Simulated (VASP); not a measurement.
Set up this calculation in VASP 6.6.1, as the native input.

* Task: single point
* Functional: PBE
* Dispersion: D3(BJ)
* Potentials or basis: VASP PAW PBE potentials, release 64 (Zn, O)
* Cutoff: 520 eV
* k mesh: 9 × 9 × 1
* Occupations: gaussian, width 0.05 eV
* Spin: no spin polarisation
* Dipole correction: yes
* Further INCAR settings: ALGO = Normal; EDIFF = 1e-06; NBANDS = 26; NELMDL = -8

The structure of ZnO lies in POSCAR:

```
ZnO
1.0
    3.2718507653      0.0000000000      0.0000000000
   -1.6359253827      2.8335058801      0.0000000000
    0.0000000000      0.0000000000     17.5000000000
Zn O
2 2
Direct
    0.3333333333      0.6666666667      0.2571428571
    0.3333333333      0.6666666667      0.4971428571
    0.6666666667      0.3333333333      0.2571428571
    0.0000000000      1.0000000000      0.4971428571
```

These files were run (other wordings do the same):

INCAR

```
ALGO     = Normal         # electronic algorithm
DIPOL    = 0.5 0.5 0.377
EDIFF    = 1E-6           # SCF threshold, eV
ENCUT    = 520            # plane-wave cutoff, eV
GGA      = PE             # functional
GGA_COMPAT= F            
IDIPOL   = 3            
ISIF     = 2              # what is computed and relaxed
ISMEAR   = 0              # smearing method
IVDW     = 12             # dispersion correction
LASPH    = T              # aspherical terms in the spheres
LCHARG   = T              # write CHGCAR
LDIPOL   = T            
LELF     = T              # ELF
LREAL    = F              # projectors in reciprocal space
LVACPOTAV= T            
LVHAR    = T            
LWAVE    = F              # write WAVECAR
NBANDS   = 26             # bands
NELM     = 120            # most SCF steps
NELMDL   = -8           
PREC     = Accurate       # precision mode
SIGMA    = 0.05           # smearing width, eV
```

KPOINTS

```
k-points
0
Gamma
  9 9 1
```

Potentials or basis: VASP PAW PBE potentials, release 64 (Zn, O).

Launch:

```bash
$ cat potpaw_PBE.64/Zn/POTCAR potpaw_PBE.64/O/POTCAR > POTCAR
$ mpirun -np 1 vasp_std > vasp.out
```

It gave:

```
Largest force              : 0.063 eV/Å
Band gap on the k mesh     : 1.35 eV
Dispersion energy per atom : -0.104 eV
```

Wall time 2.2 min on 1 thread of Intel Xeon 8259CL, with other jobs on the host, peak memory 0.29 GiB.
